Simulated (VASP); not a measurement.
# Be3TeSe2 (P-3m1) in VASP: a series of runs

Runs on Be3TeSe2. Level: PBE. Tasks: single point, relaxation of cell and atoms.

All numbers are computed with VASP 6.6.1; they aren't measurements. Logs are shortened: lines on timing, memory, paths and dates and some standing lists are left out, and cuts for length are marked.

## (1) The cell of the first run

Symmetry: P-3m1, No. 164, trigonal system. Conventional cell: a = 4.252 Å, b = 4.252 Å, c = 9.502 Å, α = 90.00°, β = 90.00°, γ = 120.00°. Be (site symmetry 2/m) has 2 Se at 2.10 Å and 4 Be at 2.13 Å within 2.8 Å. Te (site symmetry -3m) has 6 Se at 3.91 Å and 6 Te at 4.25 Å and 12 Be at 5.20 Å within 5.3 Å. Se (site symmetry 3m) has 3 Be at 2.10 Å within 2.8 Å.

The cell was generated, and may not be a known phase.

## (2) Single point, PBE

The input, INCAR:

```
ALGO = Normal
EDIFF = 1E-6
ENCUT = 600
GGA = PE
GGA_COMPAT = False
ISIF = 2
ISMEAR = 0
LASPH = True
LCHARG = True
LELF = True
LREAL = False
LVHAR = True
LWAVE = False
NBANDS = 21
NELM = 120
PREC = Accurate
SIGMA = 0.15
```

The input, KPOINTS:

```
k-points
0
Gamma
  3 3 2
```

The input, POSCAR:

```
Be3TeSe2
1.0
    4.2517145429      0.0000000000      0.0000000000
   -2.1258572715      3.6820928038      0.0000000000
    0.0000000000      0.0000000000      9.5021108837
Be Te Se
3 1 2
Direct
    0.5000000000      0.0000000000      0.0000000000
    0.0000000000      0.5000000000      0.0000000000
    0.5000000000      0.5000000000      0.0000000000
    0.0000000000      0.0000000000      0.5000000000
    0.3333333333      0.6666666667      0.8203171875
    0.6666666667      0.3333333333      0.1796828125
```

Potentials or basis: VASP PAW PBE potentials, release 64 (Be, Te, Se).

Command:

```bash
$ cat potpaw_PBE.64/Be/POTCAR potpaw_PBE.64/Te/POTCAR potpaw_PBE.64/Se/POTCAR > POTCAR
$ mpirun -np 1 vasp_std > vasp.out
```

OUTCAR:

```text
EDIFF = 1E-6
   ENCUT = 600
   GGA = PE
   ISIF = 2
   ISMEAR = 0
   LASPH = True
   LREAL = False
   NELM = 120
   PREC = Accurate

 ion  position               nearest neighbor table
   1  0.500  0.000  0.000-   5 2.10   6 2.10   2 2.13   2 2.13   3 2.13   3 2.13
   2  0.000  0.500  0.000-   5 2.10   6 2.10   1 2.13   1 2.13   3 2.13   3 2.13
   3  0.500  0.500  0.000-   5 2.10   6 2.10   2 2.13   2 2.13   1 2.13   1 2.13
   4  0.000  0.000  0.500-
   5  0.333  0.667  0.820-   2 2.10   1 2.10   3 2.10
   6  0.667  0.333  0.180-   2 2.10   1 2.10   3 2.10

  LATTYP: Found a hexagonal cell.
 ALAT       =     4.2517145429
 C/A-ratio  =     2.2348891930

  Lattice vectors:

 A1 = (   4.2517145429,   0.0000000000,   0.0000000000)
 A2 = (  -2.1258572715,   3.6820928038,   0.0000000000)
 A3 = (   0.0000000000,   0.0000000000,   9.5021108837)

Analysis of symmetry for initial positions (statically):
=====================================================================
 Subroutine PRICEL returns:
 Original cell was already a primitive cell.

 Routine SETGRP: Setting up the symmetry group for a
 hexagonal supercell.

 Subroutine GETGRP returns: Found 12 space group operations
 (whereof 12 operations were pure point group operations)
 out of a pool of 24 trial point group operations.

The static configuration has the point symmetry D_3d.

Analysis of symmetry for dynamics (positions and initial velocities):
=====================================================================
 Subroutine PRICEL returns:
 Original cell was already a primitive cell.

 Routine SETGRP: Setting up the symmetry group for a
 hexagonal supercell.

 Subroutine GETGRP returns: Found 12 space group operations
 (whereof 12 operations were pure point group operations)
 out of a pool of 24 trial point group operations.

The dynamic configuration has the point symmetry D_3d.

 Subroutine INISYM returns: Found 12 space group operations
 (whereof 12 operations are pure point group operations),
 and found     1 'primitive' translations

----------------------------------------------------------------------------------------

                                     Primitive cell

  volume of cell :     148.7575

  direct lattice vectors                    reciprocal lattice vectors
     4.251714543  0.000000000  0.000000000     0.235199233  0.135792341  0.000000000
    -2.125857272  3.682092804  0.000000000     0.000000000  0.271584681  0.000000000
     0.000000000  0.000000000  9.502110884     0.000000000  0.000000000  0.105239774

  length of vectors
     4.251714543  4.251714543  9.502110884     0.271584681  0.271584681  0.105239774

  position of ions in fractional coordinates (direct lattice)
     0.500000000  0.000000000  0.000000000
     0.000000000  0.500000000  0.000000000
     0.500000000  0.500000000  0.000000000
     0.000000000  0.000000000  0.500000000
     0.333333333  0.666666667  0.820317188
     0.666666667  0.333333333  0.179682812

  ion indices of the primitive-cell ions
   primitive index   ion index
                 1           1
                 2           2
                 3           3
                 4           4
                 5           5
                 6           6

----------------------------------------------------------------------------------------

 KPOINTS: k-points

Automatic generation of k-mesh.
 Grid dimensions read from file:
 generate k-points for:    3    3    2

 Generating k-lattice:

  Cartesian coordinates                     Fractional coordinates (reciprocal lattice)
     0.078399744  0.045264114  0.000000000     0.333333333  0.000000000  0.000000000
     0.000000000  0.090528227  0.000000000     0.000000000  0.333333333  0.000000000
     0.000000000  0.000000000  0.052619887     0.000000000  0.000000000  0.500000000

  Length of vectors
     0.090528227  0.090528227  0.052619887

  Shift w.r.t. Gamma in fractional coordinates (k-lattice)
     0.000000000  0.000000000  0.000000000

 Subroutine IBZKPT returns following result:
 ===========================================

 Found      6 irreducible k-points:

 Following reciprocal coordinates:
            Coordinates               Weight
  0.000000  0.000000  0.000000      1.000000
  0.333333  0.000000  0.000000      6.000000
  0.333333  0.333333  0.000000      2.000000
  0.000000  0.000000  0.500000      1.000000
  0.333333  0.000000  0.500000      6.000000
  0.333333  0.333333  0.500000      2.000000
   k-points           NKPTS =      6   k-points in BZ     NKDIM =      6   number of bands    NBANDS=     21
   number of dos      NEDOS =    301   number of ions     NIONS =      6
   total plane-waves  NPLWV = 103680
   dimension x,y,z NGX =    36 NGY =   36 NGZ =   80
   dimension x,y,z NGXF=    72 NGYF=   72 NGZF=  160
   ions per type =               3   1   2
   NGX,Y,Z   is equivalent  to a cutoff of  14.08, 14.08, 14.00 a.u.
   NGXF,Y,Z  is equivalent  to a cutoff of  28.15, 28.15, 27.99 a.u.
 SYSTEM =  unknown system
   PREC   = accura    normal or accurate (medium, high low for compatibility)
   ISTART =      0    job   : 0-new  1-cont  2-samecut
   ICHARG =      2    charge: 1-file 2-atom 10-const
   ISPIN  =      1    spin polarized calculation?
   LNONCOLLINEAR =      F non collinear calculations
   LSORBIT =      F    spin-orbit coupling
   LASPH  =      T    aspherical Exc in radial PAW
   ENCUT  =  600.0 eV  44.10 Ry    6.64 a.u.   8.49  8.49 18.98*2*pi/ulx,y,z
   NELM   =    120;   NELMIN=  2; NELMDL= -5     # of ELM steps
   EDIFF  = 0.1E-05   stopping-criterion for ELM
   LREAL  =      F    real-space projection
   EDIFFG = 0.1E-04   stopping-criterion for IOM
   NSW    =      0    number of steps for IOM
   IBRION =     -1    ionic relax: 0-MD 1-quasi-New 2-CG
   NFREE  =      0    steps in history (QN), initial steepest desc. (CG)
   ISIF   =      2    stress and relaxation
   ISYM   =      2    0-nonsym 1-usesym 2-fastsym
   POTIM  = 0.5000    time-step for ionic-motion
   TEBEG  =    0.0;   TEEND  =   0.0 temperature during run
   PSTRESS=    0.0 pullay stress
   NELECT =      24.0000    total number of electrons
   NUPDOWN=      -1.0000    fix difference up-down
   EMIN   =  10.00;   EMAX   =-10.00  energy-range for DOS
   EFERMI =   0.00;   METHOD = LEGACY
   ISMEAR =     0;   SIGMA  =   0.15  broadening in eV -4-tet -1-fermi 0-gaus
   EFERMI_NEDOS =   21; number of points for ismear=-14 and -15
   IALGO  =     38    algorithm
   IMIX   =      4    mixing-type and parameters
     AMIX     =   0.40;   BMIX     =  1.00
     AMIX_MAG =   1.60;   BMIX_MAG =  1.00
  volume/ion in A,a.u.               =      24.79       167.31
  Fermi-wavevector in a.u.,A,eV,Ry     =   0.891221  1.684164 10.806775  0.794276
  Thomas-Fermi vector in A             =   2.013014
   LORBIT       =      0    0 simple, 1 ext, 2 COOP (PROOUT), +10 PAW based schemes
   GGA     = PE    functional components
   LHFCALC =     F    Hartree Fock is set to
   AEXX    =    0.0000 exact exchange contribution
   IVDW    =     0    specifies the selected vdW correction
   LEPSILON=     F    determine dielectric tensor
   LRPA    =     F    only Hartree local field effects (RPA)
 non-spin polarized calculation
 Gauss-broadening in eV      SIGMA  =   0.15
  energy-cutoff  :      600.00
  volume of cell :      148.76
 maximum number of plane-waves:      5018
 NGX is ok and might be reduce to    36

 number of electron      23.9999999 magnetization

 Free energy of the ion-electron system (eV)
  ---------------------------------------------------
  ext. energy  EPLUGINS =         0.00000000
  ---------------------------------------------------
  free energy    TOTEN  =       -19.41275955 eV

  energy without entropy =      -19.37113232  energy(sigma->0) =      -19.39194593

 E-fermi :   1.9933     XC(G=0):  -8.1074

 val. band max:        1.7969685887   @ k =   0.3333   0.3333   0.0000
 cond. band min:       2.0739526983   @ k =   0.3333   0.0000   0.0000
 fundamental gap:      0.2769841096
 Fermi energy:         1.9933177773

 k-point     1 :       0.0000    0.0000    0.0000
  band No.  band energies     occupation
      1     -12.1304      2.00000
      2     -11.8514      2.00000
      3      -8.1857      2.00000
      4      -3.8470      2.00000
      5      -3.1176      2.00000
      6      -0.7329      2.00000
[... 13 lines left out ...]
     20       8.8785      0.00000
     21       9.1587      0.00000

 k-point     2 :       0.3333    0.0000    0.0000
  band No.  band energies     occupation
      1     -11.8863      2.00000
      2     -11.7251      2.00000
      3      -7.8303      2.00000
      4      -3.8466      2.00000
      5      -3.4504      2.00000
      6      -2.1178      2.00000
[... 13 lines left out ...]
     20       8.6069      0.00000
     21       8.6760      0.00000

 k-point     3 :       0.3333    0.3333    0.0000
  band No.  band energies     occupation
      1     -11.7066      2.00000
      2     -11.7066      2.00000
      3      -7.6293      2.00000
      4      -3.5822      2.00000
      5      -3.5822      2.00000
      6      -2.9265      2.00000
[... 13 lines left out ...]
     20       9.3102      0.00000
     21       9.4741      0.00000

 k-point     4 :       0.0000    0.0000    0.5000
  band No.  band energies     occupation
      1     -12.1245      2.00000
      2     -11.8590      2.00000
      3      -8.1758      2.00000
      4      -4.0087      2.00000
      5      -2.9060      2.00000
      6      -0.7298      2.00000
[... 13 lines left out ...]
     20       8.2255      0.00000
     21       8.2501      0.00000

 k-point     5 :       0.3333    0.0000    0.5000
  band No.  band energies     occupation
      1     -11.8839      2.00000
      2     -11.7279      2.00000
      3      -7.8296      2.00000
      4      -3.8597      2.00000
      5      -3.3961      2.00000
      6      -2.2157      2.00000
[... 13 lines left out ...]
     20       8.9188      0.00000
     21       9.2359      0.00000

 k-point     6 :       0.3333    0.3333    0.5000
  band No.  band energies     occupation
      1     -11.7066      2.00000
      2     -11.7066      2.00000
      3      -7.6289      2.00000
      4      -3.5980      2.00000
      5      -3.5980      2.00000
      6      -2.9669      2.00000
[... 13 lines left out ...]
     20       8.5164      0.00000
     21       9.7060      0.00000

------------------------ aborting loop because EDIFF is reached ----------------------------------------

  FORCE on cell =-STRESS in cart. coord.  units (eV):
  Direction    XX          YY          ZZ          XY          YZ          ZX
  --------------------------------------------------------------------------------------
  -------------------------------------------------------------------------------------
  Total        0.2224834      0.2224834      0.0407679     -0.0000000     -0.0000000     -0.0000000
  in kB        2.3962339      2.3962339      0.4390860     -0.0000000     -0.0000000     -0.0000000
  external PRESSURE =       1.7438513 kB  Pullay stress =       0.0000000 kB

 VOLUME and BASIS-vectors are now :
 -----------------------------------------------------------------------------
  energy-cutoff  :      600.00
  volume of cell :      148.76
      direct lattice vectors                 reciprocal lattice vectors
     4.251714543  0.000000000  0.000000000     0.235199233  0.135792341  0.000000000
    -2.125857272  3.682092804  0.000000000     0.000000000  0.271584681  0.000000000
     0.000000000  0.000000000  9.502110884     0.000000000  0.000000000  0.105239774

 POSITION                                       TOTAL-FORCE (eV/Angst)
 -----------------------------------------------------------------------------------
      2.12586      0.00000      0.00000        -0.000000      0.000000      0.000000
     -1.06293      1.84105      0.00000        -0.000000      0.000000      0.000000
      1.06293      1.84105      0.00000        -0.000000      0.000000      0.000000
      0.00000      0.00000      4.75106        -0.000000      0.000000      0.000000
     -0.00000      2.45473      7.79474         0.000000     -0.000000     -0.062351
      2.12586      1.22736      1.70737        -0.000000      0.000000      0.062351
 -----------------------------------------------------------------------------------
    total drift:                               -0.000000      0.000000     -0.000000

  FREE ENERGIE OF THE ION-ELECTRON SYSTEM (eV)
  ---------------------------------------------------
  free  energy   TOTEN  =       -19.4127595507 eV

  energy  without entropy=      -19.3711323189  energy(sigma->0) =      -19.39194593
```

It took 46 s on 1 thread of Intel Xeon 8481C, shared host; peak memory 0.31 GiB.

What came out:

* Free energy: -19.4128 eV
* Pressure: 0.2 GPa
* Largest force: 0.062 eV/Å
* Band gap on the k mesh: zero (bands 12 and 13 overlap by 0.51 eV)

Forces in eV/Å, atoms in the order of the input:
```
Be   0.000  0.000  0.000
Be   0.000  0.000  0.000
Be   0.000  0.000  0.000
Te   0.000  0.000  0.000
Se   0.000  0.000 -0.062
Se   0.000  0.000  0.062
```

Caveat: the k points lie up to 0.57 Å⁻¹ apart, too coarse for converged energies and pressures of a metal; semilocal functionals underestimate gaps, and a narrow one can read as zero; spin-orbit coupling is left out, which moves the levels of the heavy elements; this functional lacks dispersion, which binds layers or chains, so the pressure and a relaxed spacing across them are unreliable.

## (3) Relaxation of cell and atoms, PBE

This run uses another cell than the first one, of 16.71 Å³/atom.

The input, INCAR:

```
PREC     = Accurate       # precision mode
ENCUT    = 600            # plane-wave cutoff, eV
EDIFF    = 1E-7           # SCF threshold, eV
ISMEAR   = 0              # smearing method
SIGMA    = 0.15           # smearing width, eV
LREAL    = False          # projectors in reciprocal space
LASPH    = True           # aspherical terms in the spheres
NELM     = 120            # most SCF steps
ALGO     = Normal         # electronic algorithm
ISIF     = 3              # what is computed and relaxed
LWAVE    = False          # write WAVECAR
LCHARG   = False          # write CHGCAR
GGA      = PE             # functional
IBRION   = 2              # ionic algorithm
NSW      = 36             # ionic steps
EDIFFG   = -0.08          # ionic threshold
GGA_COMPAT= False        
NELMIN   = 4
```

The input, KPOINTS:

```
regular mesh
0
Gamma
  3 3 2
```

The input, POSCAR:

```
Be3TeSe2
1.0
    4.5215633600      0.0000000000      0.0000000000
   -2.2607816800      3.9157887300      0.0000000000
    0.0000000000      0.0000000000      5.6621381200
Be Te Se
3 1 2
Direct
    0.3333333300      0.6666666700      0.7237790200
    0.6666666700      0.3333333300      0.2762209800
    0.0000000000      0.0000000000      0.0000000000
    0.0000000000      0.0000000000      0.5000000000
    0.3333333300      0.6666666700      0.2191410100
    0.6666666700      0.3333333300      0.7808589900
```

Potentials or basis: VASP PAW PBE potentials, release 64 (Be, Te, Se).

Command:

```bash
$ cat potpaw_PBE.64/Be/POTCAR potpaw_PBE.64/Te/POTCAR potpaw_PBE.64/Se/POTCAR > POTCAR
$ mpirun -np 1 vasp_std > vasp.out
```

Wall time 6.3 min (1 thread of Intel Xeon (Emerald Rapids), shared host); peak memory 0.25 GiB.

Results (log left out):

```yaml
Free_energy: -21.0407 eV
Relaxed_volume: 16.66 Å³/atom
Relaxed_cell: a = 3.611 Å, b = 3.611 Å, c = 8.854 Å, α = 90.00°, β = 90.00°, γ = 120.00°
Space_group_after_relaxing_to_0.1_Å: P-3m1 (No. 164)
Energy_gained_by_relaxing: 680.5 meV/atom
Ionic_steps: 20
Pressure_after_relaxing: 0.2 GPa
Largest_force_after_relaxing: 0.021 eV/Å
Band_gap_on_the_k_mesh: zero (bands 12 and 13 overlap by 0.39 eV)
```

Forces in eV/Å, atoms in the order of the input:
```
Be   0.000  0.000  0.003
Be   0.000  0.000 -0.003
Be   0.000  0.000  0.000
Te   0.000  0.000  0.000
Se   0.000  0.000 -0.021
Se   0.000  0.000  0.021
```

Stress tensor (GPa, compression positive):
```
 0.39  0.00  0.00
 0.00  0.39  0.00
 0.00  0.00 -0.19
```

The path:
```tsv
step	energy change (eV)	largest force (eV/Å)	pressure (GPa)	volume (Å³)
1	0.0000	1.8086	-0.33	100.25
2	-0.5657	2.0795	-1.46	99.71
3	-1.1333	1.1811	-2.24	99.01
4	-1.5582	0.2398	-0.30	97.34
5	-1.5957	0.1775	0.91	96.95
6	-1.6167	0.8233	3.49	96.13
7	-1.9807	1.2913	-0.48	102.40
8	-2.0984	2.6826	-5.43	116.34
9	-2.1656	2.1671	-3.98	110.82
10	-2.4572	2.1085	-4.46	111.69
11	-2.8799	2.1335	-4.17	112.74
12	-3.1682	1.8677	-2.87	109.02
13	-3.6309	0.9218	3.26	98.37
14	-3.6373	0.9348	4.88	96.45
15	-3.8359	0.8504	2.16	99.02
16	-3.9120	0.7226	-0.35	102.12
17	-3.9756	0.6087	-0.60	102.03
18	-4.0742	0.0364	-1.03	101.72
19	-4.0810	0.0229	0.84	99.11
20	-4.0833	0.0211	0.20	99.97
```

Final structure:
```cif
data_structure
_symmetry_space_group_name_H-M 'P 1'
_symmetry_Int_Tables_number 1
_cell_length_a 3.6107
_cell_length_b 3.6107
_cell_length_c 8.8544
_cell_angle_alpha 90.000
_cell_angle_beta 90.000
_cell_angle_gamma 120.000
_cell_volume 99.97
loop_
_atom_site_label
_atom_site_type_symbol
_atom_site_fract_x
_atom_site_fract_y
_atom_site_fract_z
_atom_site_occupancy
Be1 Be 0.33333 0.66667 0.69903 1
Be2 Be 0.66667 0.33333 0.30097 1
Be3 Be 0.00000 0.00000 0.00000 1
Te1 Te 0.00000 0.00000 0.50000 1
Se1 Se 0.33333 0.66667 0.15926 1
Se2 Se 0.66667 0.33333 0.84074 1
```

Levels at points of the mesh, in eV from the Fermi level:
```csv
k point,band 10,band 11,band 12,band 13,band 14,band 15
"(0.00, 0.00, 0.00)",-0.84,0.32,0.32,1.98,2.13,2.85
"(0.00, 0.00, 0.50)",-1.56,0.34,0.34,2.07,2.33,2.33
```

Caveat: the k points lie up to 0.67 Å⁻¹ apart in the final cell; semilocal functionals underestimate gaps, and a narrow one can read as zero; a cell axis changed by over 15 % at a fixed basis, so the end point is rough; spin-orbit coupling is left out, which moves the levels of the heavy elements.

(Part 1 of 2 ends here.)

The gap in the log of VASP goes by the Fermi energy; the results here count the filled bands.